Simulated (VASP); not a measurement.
# GaN (I-4m2) in VASP: a series of runs, part 2 of 3

VASP 6.6.1. Earlier steps stand in the parts before.

## (4) Single point, PBE (uniaxial z strain -1.0%)

INCAR

```
ALGO = Normal
EDIFF = 1E-6
ENCUT = 520
GGA = PE
ISIF = 2
ISMEAR = 0
LASPH = T
LCHARG = F
LREAL = F
LWAVE = F
NBANDS = 16
NELM = 80
PREC = Accurate
SIGMA = 0.01
```

KPOINTS

```
k-points
0
Gamma
  6 6 6
```

POSCAR

```
GaN
1.0
    0.0000000000      2.2489525411      2.2264630157
    2.2489525411      0.0000000000      2.2264630157
    2.2489525411      2.2489525411      0.0000000000
Ga N
1 1
Direct
    0.0000000000      0.0000000000      0.0000000000
    0.2500000000      0.2500000000      0.2500000000
```

Potentials or basis: VASP PAW PBE potentials, release 64 (Ga_d, N).

On the command line:

```console
$ cat potpaw_PBE.64/Ga_d/POTCAR potpaw_PBE.64/N/POTCAR > POTCAR
$ mpirun -np 1 vasp_std > vasp.out
```

OUTCAR:

```text
EDIFF = 1E-6
   ENCUT = 520
   GGA = PE
   ISIF = 2
   ISMEAR = 0
   LASPH = T
   LREAL = F
   NELM = 80
   PREC = Accurate

 ion  position               nearest neighbor table
   1  0.000  0.000  0.000-   2 1.94   2 1.94   2 1.94   2 1.94
   2  0.250  0.250  0.250-   1 1.94   1 1.94   1 1.94   1 1.94

  LATTYP: Found a body centered tetragonal cell.
 ALAT       =     3.1804991848
 C/A-ratio  =     1.4000714268

  Lattice vectors:

 A1 = (   0.0000000000,  -2.2489525411,  -2.2264630157)
 A2 = (   0.0000000000,   2.2489525411,  -2.2264630157)
 A3 = (   2.2489525411,   0.0000000000,   2.2264630157)

Analysis of symmetry for initial positions (statically):
=====================================================================
 Subroutine PRICEL returns:
 Original cell was already a primitive cell.

 Routine SETGRP: Setting up the symmetry group for a
 body centered tetragonal supercell.

 Subroutine GETGRP returns: Found  8 space group operations
 (whereof  8 operations were pure point group operations)
 out of a pool of 16 trial point group operations.

The static configuration has the point symmetry D_2d.

Analysis of symmetry for dynamics (positions and initial velocities):
=====================================================================
 Subroutine PRICEL returns:
 Original cell was already a primitive cell.

 Routine SETGRP: Setting up the symmetry group for a
 body centered tetragonal supercell.

 Subroutine GETGRP returns: Found  8 space group operations
 (whereof  8 operations were pure point group operations)
 out of a pool of 16 trial point group operations.

The dynamic configuration has the point symmetry D_2d.

 Subroutine INISYM returns: Found  8 space group operations
 (whereof  8 operations are pure point group operations),
 and found     1 'primitive' translations

----------------------------------------------------------------------------------------

                                     Primitive cell

  volume of cell :      22.5220

  direct lattice vectors                    reciprocal lattice vectors
     0.000000000  2.248952541  2.226463016    -0.222325723  0.222325723  0.224571438
     2.248952541  0.000000000  2.226463016     0.222325723 -0.222325723  0.224571438
     2.248952541  2.248952541  0.000000000     0.222325723  0.222325723 -0.224571438

  length of vectors
     3.164636645  3.164636645  3.180499185     0.386380363  0.386380363  0.386380363

  position of ions in fractional coordinates (direct lattice)
     0.000000000  0.000000000  0.000000000
     0.250000000  0.250000000  0.250000000

  ion indices of the primitive-cell ions
   primitive index   ion index
                 1           1
                 2           2

----------------------------------------------------------------------------------------

 KPOINTS: k-points

Automatic generation of k-mesh.
 Grid dimensions read from file:
 generate k-points for:    6    6    6

 Generating k-lattice:

  Cartesian coordinates                     Fractional coordinates (reciprocal lattice)
    -0.037054287  0.037054287  0.037428573     0.166666667  0.000000000  0.000000000
     0.037054287 -0.037054287  0.037428573     0.000000000  0.166666667  0.000000000
     0.037054287  0.037054287 -0.037428573    -0.000000000 -0.000000000  0.166666667

  Length of vectors
     0.064396727  0.064396727  0.064396727

  Shift w.r.t. Gamma in fractional coordinates (k-lattice)
     0.000000000  0.000000000  0.000000000

 Subroutine IBZKPT returns following result:
 ===========================================

 Found     30 irreducible k-points:

 Following reciprocal coordinates:
            Coordinates               Weight
  0.000000  0.000000  0.000000      1.000000
  0.166667 -0.000000  0.000000      8.000000
  0.333333 -0.000000  0.000000      8.000000
  0.500000 -0.000000  0.000000      4.000000
  0.166667  0.166667  0.000000      2.000000
  0.333333  0.166667  0.000000      8.000000
[... 16 lines left out ...]
  0.333333  0.000000  0.333333      4.000000
  0.500000  0.000000  0.333333     16.000000
 [... further k-points ...]
   k-points           NKPTS =     30   k-points in BZ     NKDIM =     30   number of bands    NBANDS=     16
   number of dos      NEDOS =    301   number of ions     NIONS =      2
   total plane-waves  NPLWV =  13824
   dimension x,y,z NGX =    24 NGY =   24 NGZ =   24
   dimension x,y,z NGXF=    48 NGYF=   48 NGZF=   48
   ions per type =               1   1
   NGX,Y,Z   is equivalent  to a cutoff of  12.61, 12.61, 12.54 a.u.
   NGXF,Y,Z  is equivalent  to a cutoff of  25.22, 25.22, 25.09 a.u.
 SYSTEM =  unknown system
   PREC   = accura    normal or accurate (medium, high low for compatibility)
   ISTART =      0    job   : 0-new  1-cont  2-samecut
   ICHARG =      2    charge: 1-file 2-atom 10-const
   ISPIN  =      1    spin polarized calculation?
   LNONCOLLINEAR =      F non collinear calculations
   LSORBIT =      F    spin-orbit coupling
   LASPH  =      T    aspherical Exc in radial PAW
   ENCUT  =  520.0 eV  38.22 Ry    6.18 a.u.   5.88  5.88  5.91*2*pi/ulx,y,z
   NELM   =     80;   NELMIN=  2; NELMDL= -5     # of ELM steps
   EDIFF  = 0.1E-05   stopping-criterion for ELM
   LREAL  =      F    real-space projection
   EDIFFG = 0.1E-04   stopping-criterion for IOM
   NSW    =      0    number of steps for IOM
   IBRION =     -1    ionic relax: 0-MD 1-quasi-New 2-CG
   NFREE  =      0    steps in history (QN), initial steepest desc. (CG)
   ISIF   =      2    stress and relaxation
   ISYM   =      2    0-nonsym 1-usesym 2-fastsym
   POTIM  = 0.5000    time-step for ionic-motion
   TEBEG  =    0.0;   TEEND  =   0.0 temperature during run
   PSTRESS=    0.0 pullay stress
   NELECT =      18.0000    total number of electrons
   NUPDOWN=      -1.0000    fix difference up-down
   EMIN   =  10.00;   EMAX   =-10.00  energy-range for DOS
   EFERMI =   0.00;   METHOD = LEGACY
   ISMEAR =     0;   SIGMA  =   0.01  broadening in eV -4-tet -1-fermi 0-gaus
   EFERMI_NEDOS =   21; number of points for ismear=-14 and -15
   IALGO  =     38    algorithm
   IMIX   =      4    mixing-type and parameters
     AMIX     =   0.40;   BMIX     =  1.00
     AMIX_MAG =   1.60;   BMIX_MAG =  1.00
  volume/ion in A,a.u.               =      11.26        75.99
  Fermi-wavevector in a.u.,A,eV,Ry     =   1.519254  2.870973 31.404041  2.308132
  Thomas-Fermi vector in A             =   2.628264
   LORBIT       =      0    0 simple, 1 ext, 2 COOP (PROOUT), +10 PAW based schemes
   GGA     = PE    functional components
   LHFCALC =     F    Hartree Fock is set to
   AEXX    =    0.0000 exact exchange contribution
   IVDW    =     0    specifies the selected vdW correction
   LEPSILON=     F    determine dielectric tensor
   LRPA    =     F    only Hartree local field effects (RPA)
 non-spin polarized calculation
 Gauss-broadening in eV      SIGMA  =   0.01
  energy-cutoff  :      520.00
  volume of cell :       22.52
 maximum number of plane-waves:       618
   NGX = 11   NGY = 11   NGZ = 11

 number of electron      18.0000013 magnetization

 Free energy of the ion-electron system (eV)
  ---------------------------------------------------
  ext. energy  EPLUGINS =         0.00000000
  ---------------------------------------------------
  free energy    TOTEN  =       -12.12284157 eV

  energy without entropy =      -12.12284157  energy(sigma->0) =      -12.12284157

 E-fermi :   5.6583     XC(G=0): -11.7524

 val. band max:        5.4935817650   @ k =   0.0000   0.0000   0.0000
 cond. band min:       7.2891652621   @ k =   0.0000   0.0000   0.0000
 fundamental gap:      1.7955834971
 Fermi energy:         5.6583031215

 k-point     1 :       0.0000    0.0000    0.0000
  band No.  band energies     occupation
      1     -10.6109      2.00000
      2      -8.0014      2.00000
      3      -8.0014      2.00000
      4      -7.9904      2.00000
      5      -7.6620      2.00000
      6      -7.6614      2.00000
[... 8 lines left out ...]
     15      24.3255      0.00000
     16      24.3255      0.00000
[... 419 lines left out ...]
 k-point    24 :       0.5000    0.0000    0.3333
  band No.  band energies     occupation
      1      -9.4984      2.00000
      2      -7.8762      2.00000
      3      -7.7363      2.00000
      4      -7.7286      2.00000
      5      -7.5994      2.00000
      6      -6.1600      2.00000
[... 8 lines left out ...]
     15      28.1248      0.00000
     16      28.2970      0.00000

 [... further k-points ...]

------------------------ aborting loop because EDIFF is reached ----------------------------------------

  FORCE on cell =-STRESS in cart. coord.  units (eV):
  Direction    XX          YY          ZZ          XY          YZ          ZX
  --------------------------------------------------------------------------------------
  -------------------------------------------------------------------------------------
  Total        1.1058336      1.1058336      1.2701988      0.0000000     -0.0000000     -0.0000000
  in kB       78.6673094     78.6673094     90.3599964      0.0000000     -0.0000000     -0.0000000
  external PRESSURE =      82.5648717 kB  Pullay stress =       0.0000000 kB

 VOLUME and BASIS-vectors are now :
 -----------------------------------------------------------------------------
  energy-cutoff  :      520.00
  volume of cell :       22.52
      direct lattice vectors                 reciprocal lattice vectors
     0.000000000  2.248952541  2.226463016    -0.222325723  0.222325723  0.224571438
     2.248952541  0.000000000  2.226463016     0.222325723 -0.222325723  0.224571438
     2.248952541  2.248952541  0.000000000     0.222325723  0.222325723 -0.224571438

 POSITION                                       TOTAL-FORCE (eV/Angst)
 -----------------------------------------------------------------------------------
      0.00000      0.00000      0.00000         0.000000      0.000000      0.000000
      1.12448      1.12448      1.11323        -0.000000     -0.000000     -0.000000
 -----------------------------------------------------------------------------------
    total drift:                                0.000002      0.000002      0.000001

  FREE ENERGIE OF THE ION-ELECTRON SYSTEM (eV)
  ---------------------------------------------------
  free  energy   TOTEN  =       -12.1228415716 eV

  energy  without entropy=      -12.1228415716  energy(sigma->0) =      -12.12284157
```

OSZICAR:

```text
N       E                     dE             d eps       ncg     rms          rms(c)
DAV:   1     0.772445124706E+02    0.77245E+02   -0.91407E+03  1088   0.199E+03
DAV:   2    -0.878334691659E+01   -0.86028E+02   -0.81086E+02  1096   0.315E+02
DAV:   3    -0.140963524584E+02   -0.53130E+01   -0.52929E+01  1120   0.676E+01
DAV:   4    -0.141527526037E+02   -0.56400E-01   -0.56395E-01  1232   0.753E+00
DAV:   5    -0.141534772442E+02   -0.72464E-03   -0.72464E-03  1104   0.791E-01    0.778E+00
DAV:   6    -0.121205890736E+02    0.20329E+01   -0.49150E+00  1440   0.402E+01    0.268E+00
DAV:   7    -0.121303035952E+02   -0.97145E-02   -0.32601E-01  1072   0.650E+00    0.177E+00
DAV:   8    -0.121264840640E+02    0.38195E-02   -0.53880E-02  1136   0.325E+00    0.751E-01
DAV:   9    -0.121226043290E+02    0.38797E-02   -0.13960E-02  1424   0.277E+00    0.189E-01
DAV:  10    -0.121229296872E+02   -0.32536E-03   -0.15081E-03  1168   0.555E-01    0.884E-02
DAV:  11    -0.121228368749E+02    0.92812E-04   -0.27198E-04  1432   0.243E-01    0.103E-02
DAV:  12    -0.121228418534E+02   -0.49784E-05   -0.28958E-05  1128   0.506E-02    0.114E-02
DAV:  13    -0.121228415716E+02    0.28175E-06   -0.61973E-07   840   0.145E-02
   1 F= -.12122842E+02 E0= -.12122842E+02  d E =-.379582-122
```

Wall time 18 s (1 thread of Intel Xeon 8259CL, shared host); peak memory 0.14 GiB.

What came out:

```
Free energy            : -12.1228 eV
Pressure               : 8.3 GPa
Band gap on the k mesh : 1.80 eV
```

Caveat: the cell differs from its parent crystal (uniaxial z strain -1.0%); the cell stands under pressure; the structure was generated, so it needn't be the stable form of GaN.

[end of part 2 of 3]
